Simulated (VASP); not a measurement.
## Mo: single point with LDA

The system is Mo.

```
Mo
1.0
     4.05292    0.00000    0.00000
     0.00000    4.05292    0.00000
     0.00000    0.00000    4.05292
Mo
1
Direct
  0.00000 0.00000 0.00000
```

This isn't the form of Mo at room conditions, which is bcc.

```
Program             : VASP 6.6.1
Task                : single point
Functional          : LDA
Potentials or basis : VASP PAW LDA potentials, release 64 (Mo_sv)
Cutoff              : 500 eV
k mesh              : 6 × 6 × 6
Occupations         : fermi-dirac, width 0.1 eV
Spin                : no spin polarisation
```

```
Pressure               : -11.0 GPa
Band gap on the k mesh : zero (bands 7 and 8 overlap by 0.22 eV)
```

Levels at points of the mesh, in eV from the Fermi level:
```tsv
k point	band 3	band 4	band 5	band 6	band 7	band 8	band 9	band 10	band 11	band 12
(0.00, 0.00, 0.00)	-34.97	-34.97	-2.31	-0.66	-0.66	0.43	0.43	0.43	7.16	7.16
(0.50, 0.00, 0.00)	-34.97	-34.97	-1.17	-0.55	0.08	0.08	0.46	1.05	1.29	8.95
(0.50, 0.50, 0.00)	-34.98	-34.97	-0.63	-0.59	0.14	0.14	0.75	2.54	2.64	2.64
(0.50, 0.50, 0.50)	-34.98	-34.98	-0.45	-0.45	-0.45	0.77	0.77	4.22	4.22	4.22
```

Wall time 12 s on 1 thread of Intel Xeon 8481C, with other jobs on the host, peak memory 0.14 GiB.

Caveat: the cell stands under tension.
